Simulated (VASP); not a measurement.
# NiO (Fm-3m) in VASP: further runs

Runs on NiO. Level: PBEsol+U. Tasks: single point.

Everything below comes from runs of VASP 6.6.1. Logs are shortened: lines on timing, memory, paths and dates and some standing lists are left out, and cuts for length are marked.

### Step 1. The cell of the first run

Symmetry: Fm-3m, No. 225, cubic system. The conventional cell has a = 4.177 Å, b = 4.177 Å, c = 4.177 Å, α = 90.00°, β = 90.00°, γ = 90.00°. O (site symmetry m-3m) has 6 Ni at 2.09 Å within 2.8 Å. Ni (site symmetry m-3m) has 6 O at 2.09 Å within 2.8 Å.

### Step 2. Single point, PBEsol+U, collinear spin, ferromagnetic start

INCAR reads:

```
SYSTEM = NiO
PREC     = Accurate       ! precision mode
ENCUT    = 600            ! plane-wave cutoff, eV
EDIFF    = 1E-6           ! SCF threshold, eV
ISMEAR   = -1             ! smearing method
SIGMA    = 0.003          ! smearing width, eV
LREAL    = .FALSE.        ! projectors in reciprocal space
LASPH    = .TRUE.         ! aspherical terms in the spheres
NELM     = 200            ! most SCF steps
ALGO     = Normal         ! electronic algorithm
ISIF     = 2              ! what is computed and relaxed
LWAVE    = .FALSE.        ! write WAVECAR
LCHARG   = .TRUE.         ! write CHGCAR
ISPIN    = 2              ! spin polarisation
MAGMOM   = 0 2            ! initial moments
LORBIT   = 11             ! projections on sites
LMAXMIX  = 4              ! l up to which the mixer works
LDAU     = .TRUE.         ! DFT+U
LDAUTYPE = 2            
LDAUL    = -1 2           ! shell
LDAUU    = 0 6.2          ! U, eV
LDAUJ    = 0 0          
LDAUPRINT= 1            
GGA      = PS             ! functional
LELF     = .TRUE.         ! ELF
LVHAR    = .TRUE.       
NBANDS   = 19             ! bands
GGA_COMPAT= .FALSE.
```

KPOINTS reads:

```
regular mesh
0
G
  9 9 9
  0 0 0
```

POSCAR reads:

```
NiO
1.0
    0.0000000000      2.0885500000      2.0885500000
    2.0885500000      0.0000000000      2.0885500000
    2.0885500000      2.0885500000      0.0000000000
O Ni
1 1
Direct
    0.5000000000      0.5000000000      0.5000000000
    0.0000000000      0.0000000000      0.0000000000
```

Potentials or basis: VASP PAW PBE potentials, release 64 (O, Ni).

Started as:

```
$ cat potpaw_PBE.64/O/POTCAR potpaw_PBE.64/Ni/POTCAR > POTCAR
$ mpirun -np 1 vasp_std > vasp.out
```

OUTCAR:

```text
SYSTEM = NiO
   PREC = Accurate
   ENCUT = 600
   EDIFF = 1E-6
   ISMEAR = -1
   LREAL = .FALSE.
   LASPH = .TRUE.
   NELM = 200
   ISIF = 2
   ISPIN = 2
   LORBIT = 11
   GGA = PS

 ion  position               nearest neighbor table
   1  0.500  0.500  0.500-   2 2.09   2 2.09   2 2.09   2 2.09   2 2.09   2 2.09
   2  0.000  0.000  0.000-   1 2.09   1 2.09   1 2.09   1 2.09   1 2.09   1 2.09

  LATTYP: Found a face centered cubic cell.
 ALAT       =     4.1771000000

  Lattice vectors:

 A1 = (   0.0000000000,   2.0885500000,   2.0885500000)
 A2 = (   2.0885500000,   0.0000000000,   2.0885500000)
 A3 = (   2.0885500000,   2.0885500000,   0.0000000000)

Analysis of symmetry for initial positions (statically):
=====================================================================
 Subroutine PRICEL returns:
 Original cell was already a primitive cell.

 Routine SETGRP: Setting up the symmetry group for a
 face centered cubic supercell.

 Subroutine GETGRP returns: Found 48 space group operations
 (whereof 48 operations were pure point group operations)
 out of a pool of 48 trial point group operations.

The static configuration has the point symmetry O_h .

Analysis of symmetry for dynamics (positions and initial velocities):
=====================================================================
 Subroutine PRICEL returns:
 Original cell was already a primitive cell.

 Routine SETGRP: Setting up the symmetry group for a
 face centered cubic supercell.

 Subroutine GETGRP returns: Found 48 space group operations
 (whereof 48 operations were pure point group operations)
 out of a pool of 48 trial point group operations.

The dynamic configuration has the point symmetry O_h .

Analysis of structural, dynamic, and magnetic symmetry:
=====================================================================
 Subroutine PRICEL returns:
 Original cell was already a primitive cell.

 Routine SETGRP: Setting up the symmetry group for a
 face centered cubic supercell.

 Subroutine GETGRP returns: Found 48 space group operations
 (whereof 48 operations were pure point group operations)
 out of a pool of 48 trial point group operations.

The overall configuration has the point symmetry O_h .

 Subroutine INISYM returns: Found 48 space group operations
 (whereof 48 operations are pure point group operations),
 and found     1 'primitive' translations

----------------------------------------------------------------------------------------

                                     Primitive cell

  volume of cell :      18.2207

  direct lattice vectors                    reciprocal lattice vectors
     0.000000000  2.088550000  2.088550000    -0.239400541  0.239400541  0.239400541
     2.088550000  0.000000000  2.088550000     0.239400541 -0.239400541  0.239400541
     2.088550000  2.088550000  0.000000000     0.239400541  0.239400541 -0.239400541

  length of vectors
     2.953655736  2.953655736  2.953655736     0.414653900  0.414653900  0.414653900

  position of ions in fractional coordinates (direct lattice)
     0.500000000  0.500000000  0.500000000
     0.000000000  0.000000000  0.000000000

  ion indices of the primitive-cell ions
   primitive index   ion index
                 1           1
                 2           2

----------------------------------------------------------------------------------------

 KPOINTS: regular mesh

Automatic generation of k-mesh.
 Grid dimensions read from file:
 generate k-points for:    9    9    9

[... 62 lines left out ...]
   NELM   =    200;   NELMIN=  2; NELMDL= -5     # of ELM steps
   EDIFF  = 0.1E-05   stopping-criterion for ELM
   LREAL  =      F    real-space projection
   EDIFFG = 0.1E-04   stopping-criterion for IOM
   NSW    =      0    number of steps for IOM
   IBRION =     -1    ionic relax: 0-MD 1-quasi-New 2-CG
   NFREE  =      0    steps in history (QN), initial steepest desc. (CG)
   ISIF   =      2    stress and relaxation
   ISYM   =      2    0-nonsym 1-usesym 2-fastsym
   POTIM  = 0.5000    time-step for ionic-motion
   TEBEG  =    0.0;   TEEND  =   0.0 temperature during run
   PSTRESS=    0.0 pullay stress
   NELECT =      16.0000    total number of electrons
   NUPDOWN=      -1.0000    fix difference up-down
   EMIN   =  10.00;   EMAX   =-10.00  energy-range for DOS
   EFERMI =   0.00;   METHOD = LEGACY
   ISMEAR =    -1;   SIGMA  =   0.00  broadening in eV -4-tet -1-fermi 0-gaus
   EFERMI_NEDOS =   21; number of points for ismear=-14 and -15
   IALGO  =     38    algorithm
   IMIX   =      4    mixing-type and parameters
     AMIX     =   0.40;   BMIX     =  1.00
     AMIX_MAG =   1.60;   BMIX_MAG =  1.00
  volume/ion in A,a.u.               =       9.11        61.48
  Fermi-wavevector in a.u.,A,eV,Ry     =   1.567689  2.962503 33.438348  2.457649
  Thomas-Fermi vector in A             =   2.669832
   LORBIT       =     11    0 simple, 1 ext, 2 COOP (PROOUT), +10 PAW based schemes
 LDA+U is selected, type is set to LDAUTYPE =  2
   angular momentum for each species LDAUL =    -1    2
   U (eV)           for each species LDAUU =   0.0  6.2
   J (eV)           for each species LDAUJ =   0.0  0.0
   GGA     = PS    functional components
   LHFCALC =     F    Hartree Fock is set to
   AEXX    =    0.0000 exact exchange contribution
   IVDW    =     0    specifies the selected vdW correction
   LEPSILON=     F    determine dielectric tensor
   LRPA    =     F    only Hartree local field effects (RPA)
 spin polarized calculation
  energy-cutoff  :      600.00
  volume of cell :       18.22
 maximum number of plane-waves:       620
   NGX = 11   NGY = 11   NGZ = 11

atom =   2  type =  2  l = 2

 onsite density matrix

spin component  1

  0.9834 -0.0000  0.0000 -0.0000 -0.0000
 -0.0000  0.9834  0.0000 -0.0000 -0.0000
  0.0000  0.0000  1.0387 -0.0000 -0.0000
 -0.0000 -0.0000 -0.0000  0.9834 -0.0000
 -0.0000 -0.0000 -0.0000 -0.0000  1.0387

spin component  2

  0.9818 -0.0000 -0.0000 -0.0000  0.0000
 -0.0000  0.9818 -0.0000 -0.0000  0.0000
 -0.0000 -0.0000  0.1457 -0.0000 -0.0000
 -0.0000 -0.0000 -0.0000  0.9818  0.0000
  0.0000  0.0000 -0.0000  0.0000  0.1457

 occupancies and eigenvectors

  o =  0.1457  v =  0.0000  0.0000  0.0000  0.0000  0.0000  0.0000 -0.0000 -0.0228  0.0000 -0.9997      0.0000  0.0000  0.0000  0.0000  0.0000  0.0000  0.0000  0.0000  0.0000  0.0000
  o =  0.1457  v =  0.0000  0.0000  0.0000  0.0000  0.0000  0.0000 -0.0000 -0.9997 -0.0000  0.0228      0.0000  0.0000  0.0000  0.0000  0.0000  0.0000  0.0000  0.0000  0.0000  0.0000
  o =  0.9818  v =  0.0000  0.0000  0.0000  0.0000  0.0000  1.0000  0.0000  0.0000  0.0000  0.0000      0.0000  0.0000  0.0000  0.0000  0.0000  0.0000  0.0000  0.0000  0.0000  0.0000
  o =  0.9818  v =  0.0000  0.0000  0.0000  0.0000  0.0000  0.0000  0.9943 -0.0000 -0.1066  0.0000      0.0000  0.0000  0.0000  0.0000  0.0000  0.0000  0.0000  0.0000  0.0000  0.0000
  o =  0.9818  v =  0.0000  0.0000  0.0000  0.0000  0.0000  0.0000 -0.1066  0.0000 -0.9943 -0.0000      0.0000  0.0000  0.0000  0.0000  0.0000  0.0000  0.0000  0.0000  0.0000  0.0000
  o =  0.9834  v =  1.0000  0.0000  0.0000  0.0000  0.0000  0.0000  0.0000  0.0000  0.0000  0.0000      0.0000  0.0000  0.0000  0.0000  0.0000  0.0000  0.0000  0.0000  0.0000  0.0000
  o =  0.9834  v =  0.0000 -0.8431  0.0000 -0.5378 -0.0000  0.0000  0.0000  0.0000  0.0000  0.0000      0.0000  0.0000  0.0000  0.0000  0.0000  0.0000  0.0000  0.0000  0.0000  0.0000
  o =  0.9834  v =  0.0000 -0.5378  0.0000  0.8431 -0.0000  0.0000  0.0000  0.0000  0.0000  0.0000      0.0000  0.0000  0.0000  0.0000  0.0000  0.0000  0.0000  0.0000  0.0000  0.0000
  o =  1.0387  v =  0.0000 -0.0000  0.0088  0.0000  1.0000  0.0000  0.0000  0.0000  0.0000  0.0000      0.0000  0.0000  0.0000  0.0000  0.0000  0.0000  0.0000  0.0000  0.0000  0.0000
  o =  1.0387  v =  0.0000  0.0000  1.0000 -0.0000 -0.0088  0.0000  0.0000  0.0000  0.0000  0.0000      0.0000  0.0000  0.0000  0.0000  0.0000  0.0000  0.0000  0.0000  0.0000  0.0000

 number of electron      16.0000003 magnetization       2.0000001

 Free energy of the ion-electron system (eV)
  ---------------------------------------------------
  ext. energy  EPLUGINS =         0.00000000
  ---------------------------------------------------
  free energy    TOTEN  =       -10.97958428 eV

  energy without entropy =      -10.97958428  energy(sigma->0) =      -10.97958428

 E-fermi :   6.7353     XC(G=0): -12.9078

 val. band max:        6.6104059156   @ k =   0.4444   0.0000   0.0000
 cond. band min:       8.9448301675   @ k =   0.0000   0.0000   0.0000
 fundamental gap:      2.3344242519
 Fermi energy:         6.7353429154

 spin component 1

 k-point     1 :       0.0000    0.0000    0.0000
  band No.  band energies     occupation
      1     -12.2105      1.00000
      2       0.5877      1.00000
      3       0.5877      1.00000
      4       1.6627      1.00000
      5       1.6628      1.00000
      6       1.6628      1.00000
[... 1049 lines left out ...]
     18      39.7324      0.00000
     19      43.5809      0.00000

 [... further k-points ...]

------------------------ aborting loop because EDIFF is reached ----------------------------------------

  FORCE on cell =-STRESS in cart. coord.  units (eV):
  Direction    XX          YY          ZZ          XY          YZ          ZX
  --------------------------------------------------------------------------------------
  -------------------------------------------------------------------------------------
  Total       -0.8888180     -0.8888180     -0.8888180     -0.0000000     -0.0000000      0.0000000
  in kB      -78.1553630    -78.1553630    -78.1553630     -0.0000000     -0.0000000      0.0000000
  external PRESSURE =     -78.1553630 kB  Pullay stress =       0.0000000 kB

 VOLUME and BASIS-vectors are now :
 -----------------------------------------------------------------------------
  energy-cutoff  :      600.00
  volume of cell :       18.22
      direct lattice vectors                 reciprocal lattice vectors
     0.000000000  2.088550000  2.088550000    -0.239400541  0.239400541  0.239400541
     2.088550000  0.000000000  2.088550000     0.239400541 -0.239400541  0.239400541
     2.088550000  2.088550000  0.000000000     0.239400541  0.239400541 -0.239400541

 POSITION                                       TOTAL-FORCE (eV/Angst)
 -----------------------------------------------------------------------------------
      2.08855      2.08855      2.08855         0.000000     -0.000000      0.000000
      0.00000      0.00000      0.00000        -0.000000      0.000000      0.000000
 -----------------------------------------------------------------------------------
    total drift:                                0.000000     -0.000000     -0.000000

  FREE ENERGIE OF THE ION-ELECTRON SYSTEM (eV)
  ---------------------------------------------------
  free  energy   TOTEN  =       -10.9795842836 eV

  energy  without entropy=      -10.9795842836  energy(sigma->0) =      -10.97958428

 total charge

# of ion       s       p       d       tot
------------------------------------------
    1        1.538   3.460   0.000   4.998
    2        0.348   0.431   8.236   9.015
--------------------------------------------------
tot          1.886   3.891   8.236  14.013

 magnetization (x)

# of ion       s       p       d       tot
------------------------------------------
    1        0.018   0.162   0.000   0.181
    2        0.011   0.013   1.788   1.813
--------------------------------------------------
tot          0.029   0.176   1.788   1.993
```

Run time: 26 s. Hardware: 1 thread of Intel Xeon (Emerald Rapids), shared host; peak memory 0.16 GiB.

What came out:

- Free energy: -10.9796 eV
- Pressure: -7.8 GPa
- Band gap on the k mesh: 2.33 eV (least direct gap 3.01 eV)
- Net moment: 2.00 μB per cell
- Site moments: O +0.18; Ni +1.81 μB
- Valence electrons inside the program's atomic spheres: O 5.00; Ni 9.02

Eigenvalues of the final occupation matrices:
```tsv
site	spin	trace	eigenvalues
site 2 d	1	5.03	0.98 0.98 0.98 1.04 1.04
site 2 d	2	3.24	0.15 0.15 0.98 0.98 0.98
```

Caveat: the cell stands under tension; the PAW data sets were made with another functional, which shifts forces and pressure a little; an odd mesh through Γ misses points on the zone boundary, where band edges can lie; a cell with one magnetic atom can't hold antiferromagnetic order, which such compounds often take. The state reached can hang on the start; a lower one may exist.

### Step 3. Single point, PBEsol+U, collinear spin, ferromagnetic start

INCAR reads:

```
  PREC = Accurate
  ENCUT = 600
  EDIFF = 1E-6
  ISMEAR = -1
  SIGMA = 0.1
  LREAL = F
  LASPH = T
  NELM = 200
  ALGO = Normal
  ISIF = 2
  LWAVE = F
  LCHARG = T
  ISPIN = 2
  MAGMOM = 0 2
  LORBIT = 11
  LMAXMIX = 4
  LDAU = T
  LDAUTYPE = 2
  LDAUL = -1 2
  LDAUU = 0 6.2
  LDAUJ = 0 0
  LDAUPRINT = 1
  GGA = PS
  LELF = T
  LVHAR = T
  NBANDS = 19
  GGA_COMPAT = F
```

KPOINTS reads:

```
regular mesh
0
Gamma
  9 9 9
```

POSCAR is that of step 2.

Potentials or basis: VASP PAW PBE potentials, release 64 (O, Ni).

Started as:

```
$ cat potpaw_PBE.64/O/POTCAR potpaw_PBE.64/Ni/POTCAR > POTCAR
$ mpirun -np 1 vasp_std > vasp.out
```

Run time: 18 s. Hardware: 1 thread of Intel Xeon 8481C, shared host; peak memory 0.16 GiB.

It converged, with:

| Quantity | Value |
| --- | --- |
| Free energy | -10.9796 eV |
| Pressure | -7.8 GPa |
| Band gap on the k mesh | 2.33 eV (least direct gap 3.01 eV) |
| Net moment | 2.00 μB per cell |
| Site moments | O +0.18; Ni +1.81 μB |
| Valence electrons inside the program's atomic spheres | O 5.00; Ni 9.02 |

Levels at points of the mesh, in eV from the valence-band top:
Spin up:
```tsv
k point	band 7	band 8	band 9	band 10	band 11	band 12
(0.00, 0.00, 0.00)	-1.43	-1.43	-1.43	2.68	17.77	17.77
```
Spin down:
```
           k point  band 5  band 6  band 7  band 8  band 9  band 10
(0.00, 0.00, 0.00)   -1.05   -1.05   -1.05    2.33    2.33     3.04
```

Eigenvalues of the final occupation matrices:
```
    site  spin  trace               eigenvalues
site 2 d     1   5.03  0.98 0.98 0.98 1.04 1.04
site 2 d     2   3.24  0.15 0.15 0.98 0.98 0.98
```

Caveat: the cell stands under tension; the PAW data sets were made with another functional, which shifts forces and pressure a little; an odd mesh through Γ misses points on the zone boundary, where band edges can lie; a cell with one magnetic atom can't hold antiferromagnetic order, which such compounds often take. The state reached can hang on the start; a lower one may exist.
